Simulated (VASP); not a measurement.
Ir: single point with PBE

Ir, a slab with vacuum:

```
Ir
1.0
     2.73756    0.00000    0.00000
     0.00000    2.73756    0.00000
     0.00000    0.00000   22.67870
Ir
6
Cartesian
  0.6844 0.6844 6.5853
  2.0532 2.0532 8.4174
  0.6844 0.6844 10.3652
  2.0532 2.0532 12.3135
  0.6844 0.6844 14.2613
  2.0532 2.0532 16.0934
```

| Item | Value |
| --- | --- |
| Program | VASP 6.6.1 |
| Task | single point |
| Functional | PBE |
| Potentials or basis | VASP PAW PBE potentials, release 64 (Ir) |
| Cutoff | 400 eV |
| k mesh | 13 × 13 × 1 |
| Occupations | fermi-dirac, width 0.05 eV |
| Spin | no spin polarisation |

- Largest force: 0.048 eV/Å
- Band gap on the k mesh: zero (bands 27 and 28 overlap by 1.95 eV)

Forces on the atoms (eV/Å):
```
Ir   0.000  0.000 -0.048
Ir   0.000  0.000  0.025
Ir   0.000  0.000  0.004
Ir   0.000  0.000 -0.004
Ir   0.000  0.000 -0.025
Ir   0.000  0.000  0.048
```

Levels at points of the mesh, in eV from the Fermi level:
```
           k point  band 26  band 27  band 28  band 29  band 30  band 31
(0.00, 0.00, 0.00)    -0.66    -0.66    -0.29     0.37     0.56     0.56
```

Run time: 5.8 min on 1 thread of Intel(R) Xeon(R) Processor (Emerald Rapids) (shared host), peak memory 0.25 GiB.

Caveat: spin-orbit coupling is left out, which moves the levels of the heavy elements.
